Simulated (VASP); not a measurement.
# LiCl (Fm-3m) in VASP: G0W0 quasiparticle levels with PBE

Aim: the G0W0 quasiparticle levels of LiCl with PBE.

Everything below comes from runs of VASP 6.6.1. Logs are shortened: lines on timing, memory, paths and dates and some standing lists are left out, and cuts for length are marked.

### Step 1. The cell of the first run

It takes space group Fm-3m (No. 225, cubic). The conventional cell has a = 5.112 Å, b = 5.112 Å, c = 5.112 Å, α = 90.00°, β = 90.00°, γ = 90.00°. Within 3.4 Å of Li (site symmetry m-3m) lie 6 Cl at 2.56 Å. Within 3.4 Å of Cl (site symmetry m-3m) lie 6 Li at 2.56 Å.

### Step 2. G0W0 quasiparticle levels, PBE

Input file POSCAR:

```
LiCl
1.0
    0.0000000000      2.5560369926      2.5560369926
    2.5560369926      0.0000000000      2.5560369926
    2.5560369926      2.5560369926      0.0000000000
Li Cl
1 1
Direct
    0.0000000000      0.0000000000      0.0000000000
    0.5000000000      0.5000000000      0.5000000000
```

Input file INCAR.step1:

```
PREC = Accurate
ENCUT = 500
EDIFF = 1E-8
ISMEAR = 0
SIGMA = 0.01
LREAL = False
LASPH = True
NELM = 60
ALGO = Normal
LWAVE = True
LCHARG = False
GGA = PE
```

Input file INCAR.step2:

```
PREC = Accurate
ENCUT = 500
EDIFF = 1E-8
ISMEAR = 0
SIGMA = 0.01
LREAL = False
LASPH = True
NELM = 1
ALGO = Exact
LWAVE = True
LCHARG = False
GGA = PE
NBANDS = 48
LOPTICS = True
ISTART = 1
```

Input file INCAR.step3:

```
PREC = Accurate
ENCUT = 500
EDIFF = 1E-8
ISMEAR = 0
SIGMA = 0.01
LREAL = False
LASPH = True
ALGO = EVGW0
LWAVE = False
LCHARG = False
GGA = PE
NELMGW = 1
NBANDS = 48
ENCUTGW = 150.0
NOMEGA = 48
PRECFOCK = Fast
ISTART = 1
NBANDSGW = 12
```

Input file KPOINTS:

```
regular mesh
0
Gamma
  6 6 6
```

Potentials or basis: VASP PAW PBE potentials, release 64 (Li_GW, Cl_GW).

Run with:

```console
cat potpaw_PBE.64/Li_GW/POTCAR potpaw_PBE.64/Cl_GW/POTCAR > POTCAR
cp INCAR.step1 INCAR
mpirun -np 1 vasp_std > vasp.out
cp INCAR.step2 INCAR
mpirun -np 1 vasp_std > vasp.out
cp INCAR.step3 INCAR
mpirun -np 1 vasp_std > vasp.out
```

OUTCAR:

```text
PREC = Accurate
   ENCUT = 500
   EDIFF = 1E-8
   ISMEAR = 0
   LREAL = False
   LASPH = True
   GGA = PE
   NELMGW = 1
   ENCUTGW = 150.0
   PRECFOCK = Fast
   ISTART = 1

 ion  position               nearest neighbor table
   1  0.000  0.000  0.000-   2 2.56   2 2.56   2 2.56   2 2.56   2 2.56   2 2.56
   2  0.500  0.500  0.500-   1 2.56   1 2.56   1 2.56   1 2.56   1 2.56   1 2.56

  LATTYP: Found a face centered cubic cell.
 ALAT       =     5.1120739852

  Lattice vectors:

 A1 = (   0.0000000000,   2.5560369926,   2.5560369926)
 A2 = (   2.5560369926,   0.0000000000,   2.5560369926)
 A3 = (   2.5560369926,   2.5560369926,   0.0000000000)

Analysis of symmetry for initial positions (statically):
=====================================================================
 Subroutine PRICEL returns:
 Original cell was already a primitive cell.

 Routine SETGRP: Setting up the symmetry group for a
 face centered cubic supercell.

 Subroutine GETGRP returns: Found 48 space group operations
 (whereof 48 operations were pure point group operations)
 out of a pool of 48 trial point group operations.

The static configuration has the point symmetry O_h .

Analysis of symmetry for dynamics (positions and initial velocities):
=====================================================================
 Subroutine PRICEL returns:
 Original cell was already a primitive cell.

 Routine SETGRP: Setting up the symmetry group for a
 face centered cubic supercell.

 Subroutine GETGRP returns: Found 48 space group operations
 (whereof 48 operations were pure point group operations)
 out of a pool of 48 trial point group operations.

The dynamic configuration has the point symmetry O_h .

 Subroutine INISYM returns: Found 48 space group operations
 (whereof 48 operations are pure point group operations),
 and found     1 'primitive' translations

----------------------------------------------------------------------------------------

                                     Primitive cell

  volume of cell :      33.3988

  direct lattice vectors                    reciprocal lattice vectors
     0.000000000  2.556036993  2.556036993    -0.195615322  0.195615322  0.195615322
     2.556036993  0.000000000  2.556036993     0.195615322 -0.195615322  0.195615322
     2.556036993  2.556036993  0.000000000     0.195615322  0.195615322 -0.195615322

  length of vectors
     3.614782181  3.614782181  3.614782181     0.338815677  0.338815677  0.338815677

  position of ions in fractional coordinates (direct lattice)
     0.000000000  0.000000000  0.000000000
     0.500000000  0.500000000  0.500000000

  ion indices of the primitive-cell ions
   primitive index   ion index
                 1           1
                 2           2

----------------------------------------------------------------------------------------

 KPOINTS: regular mesh

Automatic generation of k-mesh.
 Grid dimensions read from file:
 generate k-points for:    6    6    6

 Generating k-lattice:

  Cartesian coordinates                     Fractional coordinates (reciprocal lattice)
    -0.032602554  0.032602554  0.032602554     0.166666667  0.000000000  0.000000000
     0.032602554 -0.032602554  0.032602554     0.000000000  0.166666667  0.000000000
     0.032602554  0.032602554 -0.032602554     0.000000000  0.000000000  0.166666667

  Length of vectors
     0.056469279  0.056469279  0.056469279

  Shift w.r.t. Gamma in fractional coordinates (k-lattice)
     0.000000000  0.000000000  0.000000000

 Subroutine IBZKPT returns following result:
 ===========================================

 Found     16 irreducible k-points:

 Following reciprocal coordinates:
            Coordinates               Weight
  0.000000  0.000000  0.000000      1.000000
  0.166667  0.000000  0.000000      8.000000
  0.333333  0.000000  0.000000      8.000000
  0.500000  0.000000  0.000000      4.000000
  0.166667  0.166667  0.000000      6.000000
  0.333333  0.166667  0.000000     24.000000
[... 8 lines left out ...]
 -0.333333  0.333333  0.166667     24.000000
 -0.333333  0.500000  0.166667     12.000000
   k-points           NKPTS =     16   k-points in BZ     NKDIM =    216   number of bands    NBANDS=     48
   number of dos      NEDOS =    301   number of ions     NIONS =      2
   total plane-waves  NPLWV =  21952
   dimension x,y,z NGX =    28 NGY =   28 NGZ =   28
   dimension x,y,z NGXF=    56 NGYF=   56 NGZF=   56
   ions per type =               1   1
   NGX,Y,Z   is equivalent  to a cutoff of  12.88, 12.88, 12.88 a.u.
   NGXF,Y,Z  is equivalent  to a cutoff of  25.75, 25.75, 25.75 a.u.
 SYSTEM =  unknown system
   PREC   = accura    normal or accurate (medium, high low for compatibility)
   ISTART =      1    job   : 0-new  1-cont  2-samecut
   ICHARG =      0    charge: 1-file 2-atom 10-const
   ISPIN  =      1    spin polarized calculation?
   LNONCOLLINEAR =      F non collinear calculations
   LSORBIT =      F    spin-orbit coupling
   LASPH  =      T    aspherical Exc in radial PAW
   ENCUT  =  500.0 eV  36.75 Ry    6.06 a.u.   6.59  6.59  6.59*2*pi/ulx,y,z
   NELM   =     60;   NELMIN=  2; NELMDL=  0     # of ELM steps
   EDIFF  = 0.1E-07   stopping-criterion for ELM
   LREAL  =      F    real-space projection
   EDIFFG = 0.1E-06   stopping-criterion for IOM
   NSW    =      0    number of steps for IOM
   IBRION =     -1    ionic relax: 0-MD 1-quasi-New 2-CG
   NFREE  =      0    steps in history (QN), initial steepest desc. (CG)
   ISIF   =      0    stress and relaxation
   ISYM   =      3    0-nonsym 1-usesym 2-fastsym
   POTIM  = 0.5000    time-step for ionic-motion
   TEBEG  =    0.0;   TEEND  =   0.0 temperature during run
   PSTRESS=    0.0 pullay stress
   NELECT =       8.0000    total number of electrons
   NUPDOWN=      -1.0000    fix difference up-down
   EMIN   =  10.00;   EMAX   =-10.00  energy-range for DOS
   EFERMI =   0.00;   METHOD = LEGACY
   ISMEAR =     0;   SIGMA  =   0.01  broadening in eV -4-tet -1-fermi 0-gaus
   EFERMI_NEDOS =   21; number of points for ismear=-14 and -15
   IALGO  =     38    algorithm
   IMIX   =      4    mixing-type and parameters
     AMIX     =   0.40;   BMIX     =  1.00
     AMIX_MAG =   1.60;   BMIX_MAG =  1.00
  volume/ion in A,a.u.               =      16.70       112.69
  Fermi-wavevector in a.u.,A,eV,Ry     =   1.016704  1.921291 14.064155  1.033686
  Thomas-Fermi vector in A             =   2.150062
   LORBIT       =      0    0 simple, 1 ext, 2 COOP (PROOUT), +10 PAW based schemes
   GGA     = PE    functional components
   LHFCALC =     T    Hartree Fock is set to
   PRECFOCK=fast      Normal, Fast or Accurate (Low or Medium for compatibility)
   ENCUT4O =  -1.0   cutoff for four orbital integrals eV
   NKREDX  =     1    reduce k-point grid by
   NKREDY  =     1    reduce k-point grid by
   NKREDZ  =     1    reduce k-point grid by
   AEXX    =    1.0000 exact exchange contribution
   HFSCREEN=    0.0000 screening length (either q_TF or 0.3 A-1)
   HFSCREENC=   0.0000 screening length for correlation (either q_TF or 0.3 A-1)
   ENCUTFOCK=  -1.0 apply spherical cutoff to Coloumb kernel
   IVDW    =     0    specifies the selected vdW correction
   LEPSILON=     F    determine dielectric tensor
   LRPA    =     F    only Hartree local field effects (RPA)
   LRPAFORCE           =     F    calculate RPA forces
   ENCUTGW             = 150.0    cutoff for response function in eV
   ENCUTGWSOFT         = 120.0    soft cutoff for Coulomb kernel in GW response function in eV
   ENCUTLF             =  -1.0    cutoff for local field effects
   NELMGW              =     1    number of iterations in solving QP/BSE equation
   NELMHF              =     1    number of iterations in the inner HF iteration
   NKREDLFX            =     1    NKREDLFY  =   1   NKREDLFZ  =   1
 non-spin polarized calculation
 Gauss-broadening in eV      SIGMA  =   0.01
  energy-cutoff  :      500.00
  volume of cell :       33.40
 maximum number of plane-waves:       869
 NGX is ok and might be reduce to    28
  NGX = 16; NGY = 16; NGZ = 16
   NGX = 13   NGY = 13   NGZ = 13
 maximum number of plane-waves:       150

 QP shifts <psi_nk| G(iteration)W_0 |psi_nk>: iteration 1
 for sc-GW calculations column KS-energies equals QP-energies in previous step
 and V_xc(KS)=  KS-energies - (<T + V_ion + V_H > + <T+V_H+V_ion>^1  + <V_x>^1)

 k-point   1 :       0.0000    0.0000    0.0000
  band No.  KS-energies  QP-energies   sigma(KS)   V_xc(KS)     V^pw_x(r,r')   Z            occupation Imag(sigma)

      1     -14.3304     -15.6112     -16.3818     -14.7361     -24.1366       0.7783       2.0000       1.6279
      2      -0.8845      -2.3378     -16.5804     -14.7574     -18.9240       0.7972       2.0000       0.0692
      3      -0.8845      -2.3378     -16.5804     -14.7574     -18.9240       0.7972       2.0000       0.0692
      4      -0.8845      -2.3378     -16.5804     -14.7574     -18.9240       0.7972       2.0000       0.0692
      5       5.4950       6.4436      -7.4795      -8.6107      -4.1704       0.8386       0.0000      -0.0699
      6      10.9119      12.3679      -7.8348      -9.5904      -4.2888       0.8293       0.0000      -0.0897
      7      10.9119      12.3679      -7.8348      -9.5904      -4.2888       0.8293       0.0000      -0.0897
      8      10.9119      12.3679      -7.8348      -9.5904      -4.2888       0.8293       0.0000      -0.0897
      9      13.4714      15.2993      -8.8420     -11.1128      -4.9027       0.8049       0.0000      -0.1314
     10      13.4714      15.2993      -8.8420     -11.1128      -4.9027       0.8049       0.0000      -0.1314
     11      13.7074      14.9300      -5.7460      -7.2871      -1.4347       0.7933       0.0000      -0.1625
     12      13.7074      14.9300      -5.7460      -7.2871      -1.4347       0.7933       0.0000      -0.1625

 k-point   2 :       0.1667    0.0000    0.0000
  band No.  KS-energies  QP-energies   sigma(KS)   V_xc(KS)     V^pw_x(r,r')   Z            occupation Imag(sigma)

      1     -14.1955     -15.4186     -16.4331     -14.8461     -24.1954       0.7707       2.0000       1.5949
      2      -1.7585      -3.3457     -15.8176     -13.8146     -18.2446       0.7924       2.0000       0.0765
      3      -0.9559      -2.4214     -16.5466     -14.7054     -18.9001       0.7959       2.0000       0.0695
      4      -0.9559      -2.4214     -16.5466     -14.7054     -18.9001       0.7959       2.0000       0.0695
      5       6.1807       7.2093      -7.6777      -8.9068      -4.3404       0.8368       0.0000      -0.0726
      6       9.9661      11.2735      -7.6718      -9.2513      -4.1256       0.8278       0.0000      -0.0898
      7      10.5305      12.0060      -7.2931      -9.0754      -3.6922       0.8278       0.0000      -0.0937
      8      10.5305      12.0060      -7.2931      -9.0754      -3.6922       0.8278       0.0000      -0.0937
      9      12.1592      13.7264      -7.7710      -9.6852      -3.9891       0.8187       0.0000      -0.1123
     10      12.1592      13.7264      -7.7710      -9.6852      -3.9891       0.8187       0.0000      -0.1123
     11      14.3392      15.4689      -5.8909      -7.3258      -1.5618       0.7873       0.0000      -0.1806
     12      16.9518      18.4678      -7.6354      -9.5903      -2.9831       0.7755       0.0000      -0.3149
[... 196 lines left out ...]
      1     -13.5615     -14.5725     -16.8103     -15.4494     -24.5595       0.7430       2.0000       1.4014
      2      -3.2914      -5.1100     -14.8646     -12.5456     -17.5664       0.7842       2.0000       0.0973
      3      -2.6474      -4.3645     -15.1889     -13.0122     -17.7545       0.7888       2.0000       0.0865
      4      -1.6857      -3.2728     -15.9733     -13.9720     -18.4152       0.7930       2.0000       0.0755
      5       8.0187       9.2569      -7.4270      -8.9123      -4.0311       0.8336       0.0000      -0.0793
      6       8.4178       9.7694      -7.4482      -9.0705      -4.0819       0.8331       0.0000      -0.0800
      7      10.0287      11.5220      -7.6086      -9.4222      -3.9858       0.8234       0.0000      -0.0951
      8      10.2612      11.6496      -8.5450     -10.2504      -4.8447       0.8142       0.0000      -0.1023
      9      14.2222      15.6566      -7.5959      -9.4017      -3.3914       0.7943       0.0000      -0.1634
     10      15.1080      16.5205      -7.3711      -9.1825      -2.9490       0.7798       0.0000      -0.2036
     11      17.0963      19.0865      -9.3757     -11.9223      -4.7174       0.7815       0.0000      -0.2831
     12      19.6687      21.4443      -9.2350     -11.4956      -4.0238       0.7855       0.0000      -0.6380

 k-point  16 :      -0.3333    0.5000    0.1667
  band No.  KS-energies  QP-energies   sigma(KS)   V_xc(KS)     V^pw_x(r,r')   Z            occupation Imag(sigma)

      1     -13.4962     -14.4907     -16.8621     -15.5184     -24.6054       0.7401       2.0000       1.3784
      2      -3.4566      -5.2800     -14.7312     -12.4011     -17.4512       0.7825       2.0000       0.0995
      3      -2.5677      -4.2781     -15.2795     -13.1111     -17.8463       0.7888       2.0000       0.0857
      4      -1.9755      -3.6103     -15.7635     -13.6970     -18.2526       0.7911       2.0000       0.0788
      5       7.8131       9.1009      -7.1888      -8.7326      -3.8472       0.8342       0.0000      -0.0776
      6       8.4705       9.6672      -7.7896      -9.2250      -4.4692       0.8337       0.0000      -0.0781
      7      10.4326      11.9032      -7.2496      -9.0412      -3.5132       0.8208       0.0000      -0.1029
      8      10.5654      11.9837      -8.6770     -10.4273      -4.8816       0.8103       0.0000      -0.1086
      9      14.0952      15.4589      -7.0275      -8.7642      -2.6843       0.7852       0.0000      -0.1750
     10      16.1583      17.7752      -8.1457     -10.2162      -3.6116       0.7809       0.0000      -0.2446
     11      17.1477      19.3334     -10.1302     -12.9425      -5.4375       0.7772       0.0000      -0.2651
     12      17.8209      19.5650      -9.3301     -11.5737      -4.4287       0.7773       0.0000      -0.4246
```

Run time: 6.2 min. Hardware: 1 thread of Intel Xeon 8259CL, shared host; peak memory 0.39 GiB.

What came out:

```
Band gap on the k mesh, mean-field level : 6.38 eV, direct
Quasiparticle gap                        : 8.78 eV
Least direct quasiparticle gap           : 8.78 eV
```

Caveat: bands, screening cutoff and mesh are small and nothing is extrapolated, so the quasiparticle values aren't converged. A k mesh can miss the band edges.
